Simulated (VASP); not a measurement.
# La16CO24 (a cell with a defect) in VASP: single point with PBE

Aim: the single point of La16CO24 (a cell with a defect) with PBE.

Program: VASP 6.6.1. These are calculated values, not measurements. Logs are shortened: lines on timing, memory, paths and dates and some standing lists are left out, and cuts for length are marked.

## 1. The cell of the first run

The cell holds a defect, 41 atoms: a = 7.881 Å, b = 7.881 Å, c = 12.376 Å, α = 90.00°, β = 90.00°, γ = 120.00°.

## 2. Single point, PBE

INCAR reads:

```
SYSTEM = La16CO24
  ALGO = Normal
  EDIFF = 1E-6
  ENCUT = 520
  GGA = PE
  ISIF = 2
  ISMEAR = -1
  LASPH = .TRUE.
  LCHARG = .FALSE.
  LREAL = Auto
  LWAVE = .FALSE.
  NBANDS = 188
  NELM = 60
  PREC = Accurate
  SIGMA = 0.01
```

KPOINTS reads:

```
Automatic mesh
0
Gamma
  1 1 1
  0.25 0.25 0.25
```

POSCAR reads:

```
La16CO24
1.0
    7.8811453700     -0.0000000600      0.0000000000
   -3.9405726400      6.8252721300      0.0000000000
    0.0000000000      0.0000000000     12.3757188400
La O C
16 24 1
Direct
    0.3483030283      0.1482910867      0.4011085792
    0.1314015492      0.3654211818      0.0951978641
    0.3315860383      0.1654436627      0.8870948946
    0.1619991606      0.3347218933      0.6292132280
    0.3289928506      0.6383370416      0.3720805280
    0.1450411323      0.8405370364      0.1411054196
    0.3429288247      0.6820846014      0.8767338803
    0.1692925054      0.8380634356      0.6306794054
    0.8570211502      0.1674950141      0.3724163468
    0.6561558301      0.3516832726      0.1407778427
    0.8148977325      0.1541822844      0.8767408294
    0.6589722095      0.3275388874      0.6307248978
    0.8303673312      0.6665253726      0.3890240286
    0.6560759956      0.8409689651      0.1234082658
    0.8247447321      0.6725601503      0.8823746031
    0.6586504220      0.8382402827      0.6198645993
    0.3066776096      0.1900243673      0.1039681829
    0.1979446389      0.2990784797      0.2760982246
   -0.0609558285     -0.0265983539     -0.0028093722
    0.3304532775      0.1663832589      0.6819311354
    0.1591666337      0.3379740713      0.8468335565
    0.0066823971      0.0179471233      0.4991349658
    0.3160322366      0.6707017584      0.1761183353
    0.1603211393      0.8125032825      0.3431959028
   -0.0277771597      0.5244174782      0.0155432587
    0.3275561615      0.6651598549      0.6817661349
    0.1600290510      0.8417520796      0.8255949519
    0.0341967459      0.4626455828      0.4900769869
    0.8258538930      0.1806761732      0.1762258038
    0.6843689645      0.3369500874      0.3430114287
    0.5027990422     -0.0051382522     -0.0108305628
    0.8319640209      0.1694102488      0.6821022770
    0.6552299770      0.3372605510      0.8256801186
    0.5012529771     -0.0013504179      0.5161908639
    0.8216654993      0.6749489195      0.1954793925
    0.6597486628      0.8366347789      0.3329493869
    0.5230983415      0.5578057488     -0.0026690167
    0.8346655969      0.6626825955      0.6604029314
    0.6618855800      0.8350282496      0.8099210340
    0.4790018196      0.4902188462      0.4988964342
    0.3052307641      0.1899480334      0.2182050219
```

Potentials or basis: VASP PAW PBE potentials, release 64 (La, O, C).

Run with:

```console
$ cat potpaw_PBE.64/La/POTCAR potpaw_PBE.64/O/POTCAR potpaw_PBE.64/C/POTCAR > POTCAR
$ mpirun -np 1 vasp_std > vasp.out
```

OUTCAR:

```text
SYSTEM = La16CO24
   EDIFF = 1E-6
   ENCUT = 520
   GGA = PE
   ISIF = 2
   ISMEAR = -1
   LASPH = .TRUE.
   LREAL = Auto
   NELM = 60
   PREC = Accurate

 ion  position               nearest neighbor table
   1  0.348  0.148  0.401-  41 2.34  24 2.41  30 2.41  34 2.51  18 2.57  22 2.65  40 2.65   8 3.55
                            12 3.55
   2  0.131  0.365  0.095-  23 2.33  29 2.33  25 2.38  17 2.40  18 2.42  41 2.83  11 3.49   7 3.49

   3  0.332  0.165  0.887-  33 2.34  27 2.34  21 2.41  20 2.54  31 2.65  17 2.71
   4  0.162  0.335  0.629-  32 2.35  26 2.35  20 2.39  28 2.45  21 2.69  22 2.70  40 2.70
   5  0.329  0.638  0.372-  36 2.32  24 2.37  23 2.45  28 2.50  40 2.57  18 2.62
   6  0.145  0.841  0.141-  35 2.31  23 2.37  17 2.43  24 2.52  41 2.57  25 2.66
   7  0.343  0.682  0.877-  39 2.33  21 2.38  26 2.42  27 2.42  31 2.55  37 2.57   2 3.49
   8  0.169  0.838  0.631-  38 2.31  20 2.33  26 2.35  27 2.41  34 2.67   1 3.55
   9  0.857  0.167  0.372-  36 2.32  30 2.36  29 2.45  28 2.50  22 2.57  18 2.63
  10  0.656  0.352  0.141-  35 2.31  29 2.37  17 2.43  30 2.52  41 2.58  25 2.66
  11  0.815  0.154  0.877-  39 2.33  21 2.38  32 2.41  33 2.42  31 2.54  19 2.57   2 3.49
  12  0.659  0.328  0.631-  38 2.32  20 2.33  32 2.35  33 2.41  34 2.66   1 3.55
  13  0.830  0.667  0.389-  30 2.33  24 2.33  35 2.40  36 2.43  40 2.76  22 2.76
  14  0.656  0.841  0.123-  29 2.41  23 2.41  35 2.43  37 2.48  19 2.48  36 2.59  31 2.67
  15  0.825  0.673  0.882-  33 2.39  27 2.39  39 2.39  19 2.51  37 2.52  25 2.61  38 2.75
  16  0.659  0.838  0.620-  39 2.35  26 2.39  32 2.39  38 2.45  34 2.52  22 2.81  40 2.81
  17  0.307  0.190  0.104-  41 1.41   2 2.40  10 2.43   6 2.43   3 2.71
  18  0.198  0.299  0.276-  41 1.64   2 2.42   1 2.57   5 2.62   9 2.63
[... 9 lines left out ...]
  28  0.034  0.463  0.490-   4 2.45   5 2.50   9 2.50
  29  0.826  0.181  0.176-   2 2.33  10 2.37  14 2.41   9 2.45
  30  0.684  0.337  0.343-  13 2.33   9 2.36   1 2.41  10 2.52
  31  0.503  0.995  0.989-  11 2.54   7 2.55   3 2.65  14 2.67
  32  0.832  0.169  0.682-   4 2.35  12 2.35  16 2.39  11 2.41
  33  0.655  0.337  0.826-   3 2.34  15 2.39  12 2.41  11 2.42
  34  0.501  0.999  0.516-   1 2.51  16 2.52  12 2.66   8 2.67
  35  0.822  0.675  0.195-   6 2.31  10 2.31  13 2.40  14 2.43
  36  0.660  0.837  0.333-   5 2.32   9 2.32  13 2.43  14 2.59
  37  0.523  0.558  0.997-  14 2.48  15 2.52   7 2.57
  38  0.835  0.663  0.660-   8 2.31  12 2.32  16 2.45  15 2.75
  39  0.662  0.835  0.810-   7 2.33  11 2.33  16 2.35  15 2.39
  40  0.479  0.490  0.499-   5 2.57   1 2.65   4 2.70  13 2.76  16 2.81
  41  0.305  0.190  0.218-  17 1.41  18 1.64   1 2.34   6 2.57  10 2.58   2 2.83

  LATTYP: Found a hexagonal cell.
 ALAT       =     7.8811453700
 C/A-ratio  =     1.5702944507

  Lattice vectors:

 A1 = (   7.8811453700,  -0.0000000600,   0.0000000000)
 A2 = (  -3.9405726400,   6.8252721300,   0.0000000000)
 A3 = (   0.0000000000,   0.0000000000,  12.3757188400)

Analysis of symmetry for initial positions (statically):
[... 193 lines left out ...]
   TEBEG  =    0.0;   TEEND  =   0.0 temperature during run
   PSTRESS=    0.0 pullay stress
   NELECT =     324.0000    total number of electrons
   NUPDOWN=      -1.0000    fix difference up-down
   EMIN   =  10.00;   EMAX   =-10.00  energy-range for DOS
   EFERMI =   0.00;   METHOD = LEGACY
   ISMEAR =    -1;   SIGMA  =   0.01  broadening in eV -4-tet -1-fermi 0-gaus
   EFERMI_NEDOS =   21; number of points for ismear=-14 and -15
   IALGO  =     38    algorithm
   IMIX   =      4    mixing-type and parameters
     AMIX     =   0.40;   BMIX     =  1.00
     AMIX_MAG =   1.60;   BMIX_MAG =  1.00
  volume/ion in A,a.u.               =      16.24       109.57
  Fermi-wavevector in a.u.,A,eV,Ry     =   1.287745  2.433485 22.562372  1.658288
  Thomas-Fermi vector in A             =   2.419741
   LORBIT       =      0    0 simple, 1 ext, 2 COOP (PROOUT), +10 PAW based schemes
   GGA     = PE    functional components
[... 5 lines left out ...]
 non-spin polarized calculation
  energy-cutoff  :      520.00
  volume of cell :      665.70
 maximum number of plane-waves:     17910
 NGX is ok and might be reduce to    60

 number of electron     324.0000019 magnetization

 Free energy of the ion-electron system (eV)
  ---------------------------------------------------
  ext. energy  EPLUGINS =         0.00000000
  ---------------------------------------------------
  free energy    TOTEN  =      -338.06252256 eV

  energy without entropy =     -338.06252256  energy(sigma->0) =     -338.06252256

 E-fermi :   8.5657     XC(G=0): -10.4456

 val. band max:        8.3202153392   @ k =   0.2500   0.5000   0.2500
 cond. band min:       9.6250378371   @ k =  -0.2500  -0.2500   0.2500
 fundamental gap:      1.3048224979
 Fermi energy:         8.5656820047

 k-point     1 :       0.2500    0.2500    0.2500
  band No.  band energies     occupation
      1     -23.9089      2.00000
      2     -23.8855      2.00000
      3     -23.8583      2.00000
      4     -23.8127      2.00000
      5     -23.8023      2.00000
      6     -23.7651      2.00000
[... 1051 lines left out ...]
    173      10.5503      0.00000
    174      10.6024      0.00000
 [bands above 174 left out]

------------------------ aborting loop because EDIFF is reached ----------------------------------------

  FORCE on cell =-STRESS in cart. coord.  units (eV):
  Direction    XX          YY          ZZ          XY          YZ          ZX
  --------------------------------------------------------------------------------------
  -------------------------------------------------------------------------------------
  Total        7.6908392     13.3781325      6.3203521      4.7550438     -3.0942238      5.4276726
  in kB       18.5099214     32.1978100     15.2115024     11.4441980     -7.4470208     13.0630467
  external PRESSURE =      21.9730779 kB  Pullay stress =       0.0000000 kB

 VOLUME and BASIS-vectors are now :
 -----------------------------------------------------------------------------
  energy-cutoff  :      520.00
  volume of cell :      665.70
      direct lattice vectors                 reciprocal lattice vectors
     7.881145370 -0.000000060  0.000000000     0.126885111  0.073257152  0.000000000
    -3.940572640  6.825272130  0.000000000     0.000000001  0.146514305  0.000000000
     0.000000000  0.000000000 12.375718840     0.000000000  0.000000000  0.080803387

 POSITION                                       TOTAL-FORCE (eV/Angst)
 -----------------------------------------------------------------------------------
      2.16067      1.01213      4.96401        -0.086904      0.059536      0.009033
     -0.40437      2.49410      1.17814         0.056675     -0.040840     -0.002881
      1.96133      1.12920     10.97844        -0.120289      0.069941      0.030320
     -0.04226      2.28457      7.78697         0.126807     -0.067091     -0.006569
      0.07743      4.35682      4.60476        -0.083143      0.046620     -0.019011
     -2.16911      5.73689      1.74628         0.059435     -0.088287     -0.023140
[... 33 lines left out ...]
      1.84334      3.34588      6.17420        -0.001183     -0.020928      0.017545
      1.65706      1.29645      2.70044        -0.079151      0.037204      0.160780
 -----------------------------------------------------------------------------------
    total drift:                                0.006513     -0.016070      0.021212

  FREE ENERGIE OF THE ION-ELECTRON SYSTEM (eV)
  ---------------------------------------------------
  free  energy   TOTEN  =      -338.0625225584 eV

  energy  without entropy=     -338.0625225584  energy(sigma->0) =     -338.06252256
```

Wall time 57 min (1 thread of Intel Xeon Platinum 8259CL at 2.50GHz (Skylake/Cascade Lake), shared host); peak memory 1 GiB.

What came out:

| Item | Value |
| --- | --- |
| Free energy | -338.0625 eV |
| Pressure | 2.2 GPa |
| Largest force | 0.203 eV/Å |
| Band gap on the k mesh | 1.30 eV |

Forces in eV/Å, atoms in the order of the input:
```
La  -0.087  0.060  0.009
La   0.057 -0.041 -0.003
La  -0.120  0.070  0.030
La   0.127 -0.067 -0.007
La  -0.083  0.047 -0.019
La   0.059 -0.088 -0.023
La  -0.112  0.087 -0.018
La   0.122 -0.054  0.023
La  -0.061  0.044 -0.021
La   0.091 -0.014  0.001
La  -0.129  0.056 -0.011
La   0.109 -0.071  0.024
La  -0.113  0.067 -0.075
La   0.097 -0.062  0.066
La  -0.106  0.055  0.005
La   0.129 -0.064 -0.039
O    0.047 -0.006 -0.198
O   -0.021  0.033  0.065
O   -0.012  0.004 -0.027
O   -0.110  0.070  0.010
O    0.117 -0.069  0.044
O    0.012  0.014  0.009
O   -0.075  0.096 -0.008
O    0.135 -0.107 -0.023
O    0.013 -0.013 -0.024
O   -0.113  0.070  0.000
O    0.120 -0.076 -0.014
O   -0.025  0.004  0.027
O   -0.117  0.029 -0.009
O    0.131 -0.064 -0.034
O   -0.004 -0.007 -0.002
O   -0.118  0.069 -0.008
O    0.125 -0.073 -0.016
O   -0.009 -0.008  0.030
O   -0.049  0.029  0.044
O    0.074 -0.043  0.057
O    0.000  0.006 -0.030
O   -0.122  0.063 -0.018
O    0.099 -0.061  0.006
O   -0.001 -0.021  0.018
C   -0.079  0.037  0.161
```

Caveat: spin-orbit coupling is left out, which moves the levels of the heavy elements.
